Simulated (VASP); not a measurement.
## H3C2N: single point with r2SCAN+D3(BJ)

The system is H3C2N.

```
C N H
1.0
     8.05175    0.00000    0.00000
     0.00000    8.05175    0.00000
     0.00000    0.00000    8.05175
C N H
12 6 18
Direct
  0.30785 0.26800 0.45483
  0.40992 0.37904 0.55536
  0.55389 0.86120 0.46897
  0.66414 0.76792 0.37411
  0.87788 0.30273 0.57903
  0.82813 0.16867 0.68006
  0.47431 0.79865 0.91489
  0.46011 0.94378 0.02331
  0.78758 0.43440 0.97976
  0.89708 0.34710 0.09150
  0.15934 0.70971 0.29354
  0.12943 0.69391 0.47575
  0.49773 0.47375 0.62319
  0.75602 0.69709 0.28635
  0.78717 0.05533 0.77011
  0.45373 0.05380 0.11679
  0.97964 0.27470 0.17796
  0.09196 0.67213 0.61621
  0.20736 0.34363 0.41405
  0.38086 0.21117 0.35124
  0.27664 0.17124 0.55946
  0.62100 0.92020 0.57425
  0.46628 0.92774 0.37933
  0.46862 0.77596 0.54933
  0.99077 0.36662 0.63206
  0.89704 0.25755 0.44505
  0.77563 0.37995 0.57628
  0.58884 0.81478 0.83872
  0.50486 0.67969 0.98367
  0.38017 0.82010 0.82762
  0.86903 0.45681 0.86785
  0.67583 0.36705 0.95903
  0.75610 0.54797 0.04867
  0.28980 0.67288 0.26776
  0.07295 0.61631 0.22119
  0.15608 0.85035 0.25668
```

```json
{
  "Program": "VASP 6.6.1",
  "Task": "single point",
  "Functional": "r2SCAN",
  "Dispersion": "D3(BJ)",
  "Potentials or basis": "VASP PAW PBE potentials, release 64 (C, N, H)",
  "Cutoff": "580 eV",
  "k mesh": "1 × 1 × 1",
  "Occupations": "fermi-dirac, width 0.05 eV",
  "Spin": "no spin polarisation",
  "Dipole correction": "no",
  "Further INCAR settings": "LREAL = Auto; ALGO = Normal; EDIFF = 1e-06; NBANDS = 72"
}
```

The pressure is -2.3 GPa and the largest force is 6.476 eV/Å. The band gap on the k mesh is 6.62 eV. The dispersion energy per atom is -0.022 eV.

Forces in eV/Å, atoms in the order of the input:
```
C    1.429 -1.323  2.555
C    1.680  1.395 -0.138
C   -2.933 -0.447  1.982
C    1.916 -1.622 -1.821
C    2.347 -0.917 -1.379
C   -1.284 -5.022  3.882
C    2.715  0.637  0.936
C    0.718 -0.368  0.706
C    1.839  0.848  0.204
C   -3.031  1.619 -2.547
C   -0.011  0.299 -0.138
C   -0.941 -0.487  1.022
N   -1.132 -1.186 -0.477
N   -0.917  0.572  0.886
N    1.274  3.859 -3.155
N   -0.160 -0.307 -0.454
N    2.867 -2.196  2.881
N    0.890  0.473 -2.490
H   -1.077 -0.164 -0.444
H   -0.569  0.343  0.606
H   -0.300  0.919 -2.075
H   -0.276  0.805 -0.966
H    1.186  0.106  1.297
H    0.987  0.571 -1.394
H   -0.918 -0.434 -0.654
H    0.177  0.550  1.352
H   -1.614  1.992 -0.157
H   -0.261  0.234  0.498
H   -1.325  0.985 -0.691
H   -1.683 -1.208 -0.927
H   -1.281  0.212  0.571
H   -0.550 -0.658 -0.530
H    0.158  0.171 -0.542
H   -0.479 -0.026  0.193
H    1.108  1.926  1.122
H   -0.548 -2.153  0.284
```

Stress tensor (GPa, compression positive):
```
-0.33 -1.70  1.37
-1.70 -2.40  0.43
 1.37  0.43 -4.14
```

Levels at points of the mesh, in eV from the valence-band top:
| k point | band 45 | band 46 | band 47 | band 48 | band 49 | band 50 | band 51 | band 52 |
| --- | --- | --- | --- | --- | --- | --- | --- | --- |
| (0.00, 0.00, 0.00) | -0.35 | -0.21 | -0.07 | 0.00 | 6.62 | 6.97 | 7.05 | 7.15 |

Wall time 9.2 min on 1 thread of Intel(R) Xeon(R) Processor (Emerald Rapids), with other jobs on the host, peak memory 0.63 GiB.

Caveat: the k points lie up to 0.78 Å⁻¹ apart; the PAW data sets were made with another functional, which shifts forces and pressure a little.
